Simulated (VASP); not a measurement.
RbCu:

```xyz
2
Lattice="0.0000 2.7117 2.7117 2.7117 0.0000 2.7117 2.7117 2.7117 0.0000" Properties=species:S:1:pos:R:3 pbc="T T T"
Rb    2.7117    2.7117    2.7117
Cu    0.0000    0.0000    0.0000
```

The cell was generated, and may not be a known phase.

| Quantity | Value |
| --- | --- |
| Program | VASP 6.6.1 |
| Task | relaxation of cell and atoms |
| Functional | PBE |
| Potentials or basis | VASP PAW PBE potentials, release 64 (Rb_sv, Cu) |
| Cutoff | 600 eV |
| k mesh | 6 × 6 × 6 |
| Occupations | gaussian, width 0.1 eV |
| Spin | no spin polarisation |

At the start: pressure 29.3 GPa; volume 19.94 Å³/atom.

**Question.** How do energy, volume and symmetry change on relaxing?

**Answer.** Over 5 steps the energy falls by 1167.5 meV/atom and the volume is 46.16 Å³/atom (+131.5 %); space group Fm-3m (No. 225, to 0.1 Å) before and after.

Step by step:
| step | energy change (eV) | largest force (eV/Å) | pressure (GPa) | volume (Å³) |
| --- | --- | --- | --- | --- |
| 1 | 0.0000 | 0.0000 | 29.29 | 39.88 |
| 2 | -2.0620 | 0.0000 | 4.55 | 64.83 |
| 3 | -2.2589 | 0.0000 | 1.86 | 75.16 |
| 4 | -2.3220 | 0.0000 | -0.50 | 99.00 |
| 5 | -2.3350 | 0.0000 | -0.09 | 92.32 |

Final structure:
```xyz
2
Lattice="0.0000 3.5872 3.5872 3.5872 0.0000 3.5872 3.5872 3.5872 0.0000" Properties=species:S:1:pos:R:3 pbc="T T T"
Rb    3.5872    3.5872    3.5872
Cu    0.0000    0.0000    0.0000
```

Caveat: the volume moved by over 15 % at a fixed basis, so the end points are rough.

Run time: the PBE cell relaxation behind this (2 atoms in its input) took 84 s of wall time on one MPI rank of Intel Xeon 8481C. Launch command: `mpirun -np 1 vasp_std > vasp.out`. The host was shared with other jobs, which can slow a run.
